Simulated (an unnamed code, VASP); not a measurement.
**One calculation of GdAl2N3, two programs**

INCAR

```
ALGO     = Normal         # electronic algorithm
EDIFF    = 1E-7           # SCF threshold, eV
EDIFFG   = -0.04          # ionic threshold
ENCUT    = 600            # plane-wave cutoff, eV
GGA      = PE             # functional
IBRION   = 2              # ionic algorithm
ISIF     = 3              # what is computed and relaxed
ISMEAR   = 0              # smearing method
ISPIN    = 2              # spin polarisation
KPAR     = 4            
LASPH    = True           # aspherical terms in the spheres
LCHARG   = False          # write CHGCAR
LMAXMIX  = 6              # l up to which the mixer works
LORBIT   = 11             # projections on sites
LREAL    = False          # projectors in reciprocal space
LWAVE    = False          # write WAVECAR
MAGMOM   = 6.48 0 0 0 0 -0.26 # initial moments
NELM     = 150            # most SCF steps
NSW      = 90             # ionic steps
PREC     = Accurate       # precision mode
SIGMA    = 0.1            # smearing width, eV
```

Contents of KPOINTS:

```
k-points
0
Gamma
  4 4 6
```

POSCAR

```
GdAl2N3
1.0
    7.4335316883      0.0000000000      0.0000000000
    0.0000000000      7.4335316883      0.0000000000
    0.0000000000      0.0000000000      3.6346426594
Gd Al N
1 2 3
Direct
    0.0000000000      0.0000000000      0.5000000000
    0.0000000000      0.5000000000      0.5000000000
    0.5000000000      0.0000000000      0.5000000000
    0.0000000000      0.5000000000      0.0000000000
    0.5000000000      0.0000000000      0.0000000000
    0.0000000000      0.0000000000      0.0000000000
```

Input for the unnamed code:

```yaml
crystal:
  lattice:
    - [7.4335316883, 0.0, 0.0]
    - [0.0, 7.4335316883, 0.0]
    - [0.0, 0.0, 3.6346426594]
  atoms:
    - { symbol: Gd, position: [0.0, 0.0, 0.5], spin: 6.48 }
    - { symbol: Al, position: [0.0, 0.5, 0.5] }
    - { symbol: Al, position: [0.5, 0.0, 0.5] }
    - { symbol: "N", position: [0.0, 0.5, 0.0] }
    - { symbol: "N", position: [0.5, 0.0, 0.0] }
    - { symbol: "N", position: [0.0, 0.0, 0.0], spin: -0.26 }
basis:
  ecutwfc: 420
kpoints:
  mp_grid: { grid: [4, 4, 6] }
hamiltonian:
  xc: pbe
scf:
  occupations: { method: gaussian, width: 0.1 }
  lower_state_search: "off"
output:
  forces: true
  stress: true
  eigenvalues: true
  populations: true
magnetization:
  spin_polarized: true
relax:
  adjacent_minimum: "off"
  f_tol: 0.04
  max_steps: 70
  cell: { stress_tol: 0.4 }
```

Alike in both runs: task relaxation of cell and atoms; functional PBE; k mesh 4 × 4 × 6; occupations gaussian, width 0.1 eV; collinear spin.

```csv
,VASP,unnamed code
version,VASP 6.6.1,unnamed code
potentials or method,"VASP PAW PBE potentials, release 64 (Gd, Al, N)","scalar-relativistic, plane waves, PAW"
plane-wave cutoff (eV),600,420
valence electrons in the cell,39,39
```

```csv
,VASP,unnamed code,unnamed code less VASP
"gap on the k mesh at the Fermi level, each at its own relaxed structure (eV)",none,none,-
net moment per atom (μB),1.08,1.09,+0.002
size of the moment on the site where the two differ most (μB),6.42,6.08,-0.336
relaxed volume (Å³/atom),34.43,34.41,-0.021
relaxed length of the cell vector where the two differ most in proportion (Å),3.653,3.639,-0.0141
```

Site moments also hang on the region over which each program counts them. A gap of «none» marks a metal or a gap that the smearing closes.

Spin-orbit coupling is off throughout.

Run times:

|  | unnamed code | VASP |
| --- | --- | --- |
| wall time | 103 s | not given |
| run on | 1 thread | 4 cores (one MPI rank each) |
| processor | Arm Neoverse V1 | virtual AMD Turin |
| launch command | `dft run input.yaml --threads 1 --pin off --max-ram 2560MiB --backend cpu --events-out ev --progress --plain --runs-dir out` | `mpirun -np 4 vasp_std > vasp.out` |

Each run was timed once on a shared host, so it is rough. The unnamed code's time covers its whole relaxation, of 3 steps. The unnamed code was a development build. These times show the scale of the cost.
